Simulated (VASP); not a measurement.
Input of a VASP 6.6.1 run:

Contents of INCAR:

```
SYSTEM = Ca3Sn2N
PREC = Accurate
ENCUT = 600
EDIFF = 1E-7
ISMEAR = 0
SIGMA = 0.1
LREAL = .FALSE.
LASPH = .TRUE.
NELM = 120
ALGO = Normal
ISIF = 3
LWAVE = .FALSE.
LCHARG = .FALSE.
GGA = PE
IBRION = 2
NSW = 100
EDIFFG = -0.01
GGA_COMPAT = .FALSE.
NELMIN = 4
```

The input KPOINTS:

```
regular mesh
0
G
  6 6 6
  0 0 0
```

File POSCAR:

```
Ca3Sn2N
1.0
    6.4915639294      0.0000000000      0.0000000000
   -3.2457819647      5.6218592732      0.0000000000
    0.0000000000      0.0000000000      7.7944918401
Ca Sn N
3 2 1
Direct
    0.5000000000      0.0000000000      0.5000000000
    0.0000000000      0.5000000000      0.5000000000
    0.5000000000      0.5000000000      0.5000000000
    0.0000000000      0.0000000000      0.7638722244
    0.0000000000      0.0000000000      0.2361277756
    0.0000000000      0.0000000000      0.5000000000
```

Potentials or basis: VASP PAW PBE potentials, release 64 (Ca_sv, Sn_d, N).

Run with:

```bash
$ cat potpaw_PBE.64/Ca_sv/POTCAR potpaw_PBE.64/Sn_d/POTCAR potpaw_PBE.64/N/POTCAR > POTCAR
$ mpirun -np 1 vasp_std > vasp.out
```

Estimate the space group after relaxing (to 0.1 Å).

P6/mmm (No. 191).

Predict the relaxed volume.

46.98 Å³/atom.

Final structure:
```cif
data_structure
_symmetry_space_group_name_H-M 'P 1'
_symmetry_Int_Tables_number 1
_cell_length_a 6.4656
_cell_length_b 6.4656
_cell_length_c 7.7854
_cell_angle_alpha 90.000
_cell_angle_beta 90.000
_cell_angle_gamma 120.000
_cell_volume 281.86
loop_
_atom_site_label
_atom_site_type_symbol
_atom_site_fract_x
_atom_site_fract_y
_atom_site_fract_z
_atom_site_occupancy
Ca1 Ca 0.50000 0.00000 0.50000 1
Ca2 Ca 0.00000 0.50000 0.50000 1
Ca3 Ca 0.50000 0.50000 0.50000 1
Sn1 Sn 0.00000 0.00000 0.76415 1
Sn2 Sn 0.00000 0.00000 0.23585 1
N1 N 0.00000 0.00000 0.50000 1
```

Timing: the PBE cell relaxation behind this (6 atoms in its input) took 32 min of wall time on one MPI rank of virtual AMD Turin. The host was shared with other jobs, which can slow a run.
